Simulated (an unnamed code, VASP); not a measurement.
One calculation of WSe2, two programs

POSCAR

```
WSe2
1.0
    3.3633944417      0.0000000000      0.0000000000
   -1.6816972209      2.9127850294      0.0000000000
    0.0000000000      0.0000000000     16.2109099311
W Se
1 2
Direct
    0.0000000000      0.0000000000      0.0000000000
    0.3333333333      0.6666666667      0.0997865200
    0.3333333333      0.6666666667      0.9002134800
```

INCAR.step1

```
PREC = Accurate ; ENCUT = 520
ISMEAR = 0 ; SIGMA = 0.05
LREAL = F ; LASPH = T
NELM = 80 ; NBANDS = 20
GGA = PE ; ALGO = Normal
EDIFF = 1E-4 ; LWAVE = T
LCHARG = F
```

The input INCAR.step2:

```
PREC = Accurate ; ENCUT = 520
EDIFF = 1E-6 ; ISMEAR = 0
SIGMA = 0.05 ; LREAL = F
LASPH = T ; NELM = 80
ALGO = Normal ; ISIF = 2
LWAVE = F ; LCHARG = F
METAGGA = R2SCAN ; LMIXTAU = T
NBANDS = 20 ; ISTART = 1
```

KPOINTS

```
regular mesh
0
Gamma
  12 12 2
```

Input for the unnamed code:

```yaml
crystal:
  lattice:
    - [3.3633944417, 0.0, 0.0]
    - [-1.6816972209, 2.9127850294, 0.0]
    - [0.0, 0.0, 16.2109099311]
  atoms:
    - { symbol: W, position: [0.0, 0.0, 0.0] }
    - { symbol: Se, position: [0.3333333333, 0.6666666667, 0.09978652] }
    - { symbol: Se, position: [0.3333333333, 0.6666666667, 0.90021348] }
basis:
  ecutwfc: 500
kpoints:
  mp_grid: { grid: [12, 12, 2] }
hamiltonian:
  xc: r2scan
scf:
  occupations: { method: gaussian, width: 0.05 }
output:
  forces: true
  stress: true
  eigenvalues: true
```

Alike in both runs: task single point; functional r2SCAN; k mesh 12 × 12 × 2; occupations gaussian, width 0.05 eV; no spin polarisation.

|  | VASP | unnamed code |
| --- | --- | --- |
| version | VASP 6.6.1 | unnamed code |
| potentials or method | VASP PAW PBE potentials, release 64 (W_sv, Se) | scalar-relativistic, plane waves, PAW |
| plane-wave cutoff (eV) | 520 | 500 |
| valence electrons in the cell | 26 | 46 |

VASP gave:

| Item | Value |
| --- | --- |
| gap on the k mesh at the Fermi level (eV) | 1.39 |
| least direct gap on the mesh (eV) | 1.41 |
| rms of the force components (eV/Å) | 0.254 |

**Question.** Estimate the unnamed code's values.

**Answer.** gap on the k mesh at the Fermi level (eV): 1.39; least direct gap on the mesh (eV): 1.41; rms of the force components (eV/Å): 0.233.

VASP's potentials were made for PBE, not for r2SCAN. Atom by atom the forces differ by 0.021 eV/Å (rms over components). VASP's potentials hold 26 valence electrons a cell and the unnamed code's 46, so a difference there can come from the potentials and not from the codes.

Neither program's run includes spin-orbit coupling.

How long it took:

- unnamed code: 47 s of wall time on 1 thread of an Intel Xeon at 2.5 GHz (Skylake/Cascade Lake), started by `dft run input.yaml --threads 1 --pin off --max-ram 2560MiB --backend cpu --events-out ev --progress --plain --runs-dir out`.

Each time is that of a single run on a host shared with other jobs, which can slow it. A time includes anything else that the run computed. The unnamed code was a development build.
